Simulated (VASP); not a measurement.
# AlRu (Cm) in VASP: single point with PBE

Aim: the single point of AlRu with PBE.

All numbers are computed with VASP 6.6.1; they aren't measurements. Logs are shortened: lines on timing, memory, paths and dates and some standing lists are left out, and cuts for length are marked.

## (1) The cell of the first run

The structure is monoclinic, space group Cm (No. 8). Conventional cell: a = 4.248 Å, b = 4.248 Å, c = 9.040 Å, α = 90.00°, β = 94.49°, γ = 90.00°. Within 3.4 Å of Al (site symmetry m) lie 8 Ru at 2.60 Å and 6 Al at 3.00 to 3.09 Å. Within 3.4 Å of Al (site symmetry m) lie 8 Ru at 2.60 Å and 6 Al at 3.00 Å. Within 2.7 Å of Al (site symmetry m) lie 7 Ru at 2.06 to 2.70 Å. Ru (site symmetry m) has 7 Al at 2.06 to 2.70 Å within 2.7 Å. Ru (site symmetry m) has 8 Al at 2.60 Å and 6 Ru at 3.00 Å within 3.4 Å. Ru (site symmetry m) has 8 Al at 2.60 Å and 6 Ru at 3.00 to 3.09 Å within 3.4 Å.

## (2) Single point, PBE (the part above a cut slid along it)

File INCAR:

```
SYSTEM = AlRu
PREC = Accurate
ENCUT = 520
EDIFF = 1E-7
ISMEAR = 0
SIGMA = 0.15
LREAL = .False.
LASPH = .True.
NELM = 100
ALGO = Fast
ISIF = 2
LWAVE = .False.
LCHARG = .False.
GGA = PE
NBANDS = 34
KPAR = 4
```

File KPOINTS:

```
Automatic mesh
0
Gamma
  20 20 7
  0 0 0
```

File POSCAR:

```
AlRu
1.0
    0.0000000000     -3.0040847246      0.0000000000
    0.0000000000      0.0000000000     -3.0040847246
    9.0122541738     -0.5006807874     -0.5006807874
Al Ru
3 3
Direct
   -0.0416638889     -0.0416638889      0.2499833333
   -0.0972194444     -0.0972194444      0.5833166667
   -0.1527750000     -0.1527750000      0.9166500000
    0.4861138889      0.4861138889      0.0833166667
    0.4305583333      0.4305583333      0.4166500000
    0.3750027778      0.3750027778      0.7499833333
```

Potentials or basis: VASP PAW PBE potentials, release 64 (Al, Ru_pv).

On the command line:

```sh
$ cat potpaw_PBE.64/Al/POTCAR potpaw_PBE.64/Ru_pv/POTCAR > POTCAR
$ mpirun -np 4 vasp_std > vasp.out
```

OUTCAR:

```text
SYSTEM = AlRu
   PREC = Accurate
   ENCUT = 520
   EDIFF = 1E-7
   ISMEAR = 0
   LREAL = .False.
   LASPH = .True.
   NELM = 100
   ISIF = 2
   GGA = PE

 ion  position               nearest neighbor table
   1  0.958  0.958  0.250-   4 2.60   4 2.60   4 2.60   4 2.60   5 2.60   5 2.60   5 2.60   5 2.60
                             2 3.00   3 3.09
   2  0.903  0.903  0.583-   6 2.60   6 2.60   6 2.60   6 2.60   5 2.60   5 2.60   5 2.60   5 2.60
                             3 3.00   1 3.00
   3  0.847  0.847  0.917-   4 2.06   6 2.60   6 2.60   6 2.60   6 2.60   4 2.70   4 2.70   2 3.00
                             1 3.09   4 3.21
   4  0.486  0.486  0.083-   3 2.06   1 2.60   1 2.60   1 2.60   1 2.60   3 2.70   3 2.70   5 3.00
                             6 3.09   3 3.21
   5  0.431  0.431  0.417-   2 2.60   1 2.60   1 2.60   1 2.60   2 2.60   2 2.60   1 2.60   2 2.60
                             4 3.00   6 3.00
   6  0.375  0.375  0.750-   2 2.60   2 2.60   2 2.60   2 2.60   3 2.60   3 2.60   3 2.60   3 2.60
                             5 3.00   4 3.09

  LATTYP: Found a base centered monoclinic cell.
 ALAT       =     4.2484173600
 B/A-ratio  =     1.0000000000
 C/A-ratio  =     2.1278575558
 COS(beta)  =    -0.0783260450

  Lattice vectors:

 A1 = (   0.0000000000,   3.0040847246,   0.0000000000)
 A2 = (   0.0000000000,   0.0000000000,   3.0040847246)
 A3 = (   9.0122541738,  -0.5006807874,  -0.5006807874)

Analysis of symmetry for initial positions (statically):
=====================================================================
 Subroutine PRICEL returns:
 Original cell was already a primitive cell.

 Routine SETGRP: Setting up the symmetry group for a
 base centered monoclinic supercell.

 Subroutine GETGRP returns: Found  2 space group operations
 (whereof  2 operations were pure point group operations)
 out of a pool of  4 trial point group operations.

The static configuration has the point symmetry C_1h.

Analysis of symmetry for dynamics (positions and initial velocities):
=====================================================================
 Subroutine PRICEL returns:
 Original cell was already a primitive cell.

 Routine SETGRP: Setting up the symmetry group for a
 base centered monoclinic supercell.

 Subroutine GETGRP returns: Found  2 space group operations
 (whereof  2 operations were pure point group operations)
 out of a pool of  4 trial point group operations.

The dynamic configuration has the point symmetry C_1h.

 Subroutine INISYM returns: Found  2 space group operations
 (whereof  2 operations are pure point group operations),
 and found     1 'primitive' translations

----------------------------------------------------------------------------------------

                                     Primitive cell

  volume of cell :      81.3313

  direct lattice vectors                    reciprocal lattice vectors
     0.000000000 -3.004084725  0.000000000    -0.018493338 -0.332880092  0.000000000
     0.000000000  0.000000000 -3.004084725    -0.018493338  0.000000000 -0.332880092
     9.012254174 -0.500680787 -0.500680787     0.110960031  0.000000000  0.000000000

  length of vectors
     3.004084725  3.004084725  9.040026980     0.333393400  0.333393400  0.110960031

  position of ions in fractional coordinates (direct lattice)
     0.958336111  0.958336111  0.249983333
     0.902780556  0.902780556  0.583316667
     0.847225000  0.847225000  0.916650000
     0.486113889  0.486113889  0.083316667
     0.430558333  0.430558333  0.416650000
     0.375002778  0.375002778  0.749983333

  ion indices of the primitive-cell ions
   primitive index   ion index
                 1           1
                 2           2
                 3           3
                 4           4
                 5           5
                 6           6

----------------------------------------------------------------------------------------

 KPOINTS: Automatic mesh

Automatic generation of k-mesh.
 Grid dimensions read from file:
 generate k-points for:   20   20    7

 Generating k-lattice:

  Cartesian coordinates                     Fractional coordinates (reciprocal lattice)
    -0.000924667 -0.016644005  0.000000000     0.050000000  0.000000000 -0.000000000
    -0.000924667  0.000000000 -0.016644005     0.000000000  0.050000000 -0.000000000
     0.015851433  0.000000000  0.000000000     0.000000000  0.000000000  0.142857143

  Length of vectors
     0.016669670  0.016669670  0.015851433

  Shift w.r.t. Gamma in fractional coordinates (k-lattice)
     0.000000000  0.000000000  0.000000000

 Subroutine IBZKPT returns following result:
 ===========================================

 Found    741 irreducible k-points:

 Following reciprocal coordinates:
            Coordinates               Weight
  0.000000  0.000000  0.000000      1.000000
  0.050000  0.000000  0.000000      4.000000
  0.100000  0.000000  0.000000      4.000000
  0.150000  0.000000  0.000000      4.000000
  0.200000  0.000000  0.000000      4.000000
  0.250000  0.000000  0.000000      4.000000
[... 16 lines left out ...]
 -0.400000  0.050000  0.000000      4.000000
 -0.350000  0.050000  0.000000      4.000000
 [... further k-points ...]
   k-points           NKPTS =    741   k-points in BZ     NKDIM =    741   number of bands    NBANDS=     34
   number of dos      NEDOS =    301   number of ions     NIONS =      6
   total plane-waves  NPLWV =  40320
   dimension x,y,z NGX =    24 NGY =   24 NGZ =   70
   dimension x,y,z NGXF=    48 NGYF=   48 NGZF=  140
   ions per type =               3   3
   NGX,Y,Z   is equivalent  to a cutoff of  13.28, 13.28, 12.87 a.u.
   NGXF,Y,Z  is equivalent  to a cutoff of  26.56, 26.56, 25.75 a.u.
 SYSTEM =  AlRu
   PREC   = accura    normal or accurate (medium, high low for compatibility)
   ISTART =      0    job   : 0-new  1-cont  2-samecut
   ICHARG =      2    charge: 1-file 2-atom 10-const
   ISPIN  =      1    spin polarized calculation?
   LNONCOLLINEAR =      F non collinear calculations
   LSORBIT =      F    spin-orbit coupling
   LASPH  =      T    aspherical Exc in radial PAW
   ENCUT  =  520.0 eV  38.22 Ry    6.18 a.u.   5.59  5.59 16.81*2*pi/ulx,y,z
   NELM   =    100;   NELMIN=  2; NELMDL= -5     # of ELM steps
   EDIFF  = 0.1E-06   stopping-criterion for ELM
   LREAL  =      F    real-space projection
   EDIFFG = 0.1E-05   stopping-criterion for IOM
   NSW    =      0    number of steps for IOM
   IBRION =     -1    ionic relax: 0-MD 1-quasi-New 2-CG
   NFREE  =      0    steps in history (QN), initial steepest desc. (CG)
   ISIF   =      2    stress and relaxation
   ISYM   =      2    0-nonsym 1-usesym 2-fastsym
   POTIM  = 0.5000    time-step for ionic-motion
   TEBEG  =    0.0;   TEEND  =   0.0 temperature during run
   PSTRESS=    0.0 pullay stress
   NELECT =      51.0000    total number of electrons
   NUPDOWN=      -1.0000    fix difference up-down
   EMIN   =  10.00;   EMAX   =-10.00  energy-range for DOS
   EFERMI =   0.00;   METHOD = LEGACY
   ISMEAR =     0;   SIGMA  =   0.15  broadening in eV -4-tet -1-fermi 0-gaus
   EFERMI_NEDOS =   21; number of points for ismear=-14 and -15
   IALGO  =     68    algorithm
   IMIX   =      4    mixing-type and parameters
     AMIX     =   0.40;   BMIX     =  1.00
     AMIX_MAG =   1.60;   BMIX_MAG =  1.00
  volume/ion in A,a.u.               =      13.56        91.48
  Fermi-wavevector in a.u.,A,eV,Ry     =   1.401239  2.647958 26.714651  1.963471
  Thomas-Fermi vector in A             =   2.524120
   LORBIT       =      0    0 simple, 1 ext, 2 COOP (PROOUT), +10 PAW based schemes
   GGA     = PE    functional components
   LHFCALC =     F    Hartree Fock is set to
   AEXX    =    0.0000 exact exchange contribution
   IVDW    =     0    specifies the selected vdW correction
   LEPSILON=     F    determine dielectric tensor
   LRPA    =     F    only Hartree local field effects (RPA)
 non-spin polarized calculation
 RMM-DIIS sequential band-by-band and
 Gauss-broadening in eV      SIGMA  =   0.15
  energy-cutoff  :      520.00
  volume of cell :       81.33
 maximum number of plane-waves:      2211
   NGX = 11   NGY = 11   NGZ = 33

 number of electron      50.9999998 magnetization

 Free energy of the ion-electron system (eV)
  ---------------------------------------------------
  ext. energy  EPLUGINS =         0.00000000
  ---------------------------------------------------
  free energy    TOTEN  =       -41.43410412 eV

  energy without entropy =      -41.37500533  energy(sigma->0) =      -41.40455473

 E-fermi :  10.4984     XC(G=0): -12.4798

 val. band max:       10.4980545218   @ k =   0.2000   0.0000   0.2857
 cond. band min:      10.4994885067   @ k =  -0.1000   0.4000   0.2857
 fundamental gap:      0.0014339848
 Fermi energy:        10.4984366405

 k-point     1 :       0.0000    0.0000    0.0000
  band No.  band energies     occupation
      1     -31.4144      2.00000
      2     -31.3832      2.00000
      3     -31.2803      2.00000
      4     -31.2491      2.00000
      5     -31.2487      2.00000
      6     -31.2271      2.00000
[... 26 lines left out ...]
     33      18.3026      0.00000
     34      18.5723      0.00000

 k-point     2 :       0.0500    0.0000    0.0000
  band No.  band energies     occupation
      1     -31.4141      2.00000
      2     -31.3828      2.00000
      3     -31.2807      2.00000
      4     -31.2536      2.00000
      5     -31.2485      2.00000
      6     -31.2315      2.00000
[... 26 lines left out ...]
     33      18.1063      0.00000
     34      18.5293      0.00000
[... 775 lines left out ...]
     33      17.5776      0.00000
     34      18.2350      0.00000

 k-point    24 :      -0.3500    0.0500    0.0000
  band No.  band energies     occupation
      1     -31.4236      2.00000
      2     -31.4078      2.00000
      3     -31.3837      2.00000
      4     -31.3686      2.00000
      5     -31.3089      2.00000
      6     -31.2419      2.00000
[... 26 lines left out ...]
     33      18.0570      0.00000
     34      18.5958      0.00000

 [... further k-points ...]

------------------------ aborting loop because EDIFF is reached ----------------------------------------

  FORCE on cell =-STRESS in cart. coord.  units (eV):
  Direction    XX          YY          ZZ          XY          YZ          ZX
  --------------------------------------------------------------------------------------
  -------------------------------------------------------------------------------------
  Total        5.6088220      2.2795496      2.2795496      5.1631107      2.9809867      5.1631094
  in kB      110.4903769     44.9057376     44.9057376    101.7101356     58.7236219    101.7101095
  external PRESSURE =      66.7672841 kB  Pullay stress =       0.0000000 kB

 VOLUME and BASIS-vectors are now :
 -----------------------------------------------------------------------------
  energy-cutoff  :      520.00
  volume of cell :       81.33
      direct lattice vectors                 reciprocal lattice vectors
     0.000000000 -3.004084725  0.000000000    -0.018493338 -0.332880092  0.000000000
     0.000000000  0.000000000 -3.004084725    -0.018493338  0.000000000 -0.332880092
     9.012254174 -0.500680787 -0.500680787     0.110960031  0.000000000  0.000000000

 POSITION                                       TOTAL-FORCE (eV/Angst)
 -----------------------------------------------------------------------------------
      2.25291     -3.00408     -3.00408         0.017098      0.066854      0.066854
      5.25700     -3.00408     -3.00408         0.011901     -0.000643     -0.000643
      8.26108     -3.00408     -3.00408        -3.913992     -3.177484     -3.177484
      0.75087     -1.50204     -1.50204         3.839979      3.276490      3.276490
      3.75496     -1.50204     -1.50204         0.026716     -0.025667     -0.025667
      6.75904     -1.50204     -1.50204         0.018299     -0.139550     -0.139550
 -----------------------------------------------------------------------------------
    total drift:                               -0.000191     -0.000109     -0.000109

  FREE ENERGIE OF THE ION-ELECTRON SYSTEM (eV)
  ---------------------------------------------------
  free  energy   TOTEN  =       -41.4341041245 eV

  energy  without entropy=      -41.3750053310  energy(sigma->0) =      -41.40455473
```

It took 9.5 min on 4 MPI ranks of Oxide Virtual Turin-like, shared host; peak memory 1.4 GiB.

What came out:

```yaml
Free_energy: -41.4341 eV
Pressure: 6.7 GPa
Largest_force: 6.018 eV/Å
Band_gap_on_the_k_mesh: zero (an odd number of electrons rules out a gap without spin polarisation)
```

Forces in eV/Å, atoms in the order of the input:
```
Al   0.017  0.067  0.067
Al   0.012 -0.001 -0.001
Al  -3.914 -3.177 -3.177
Ru   3.840  3.276  3.276
Ru   0.027 -0.026 -0.026
Ru   0.018 -0.140 -0.140
```

Caveat: the cell differs from its parent crystal (the part above a cut slid along it); the stress differs along the axes, from 4 to 11 GPa; forces of over 1 eV/Å act on the atoms, so gaps and moduli don't describe the material at rest.
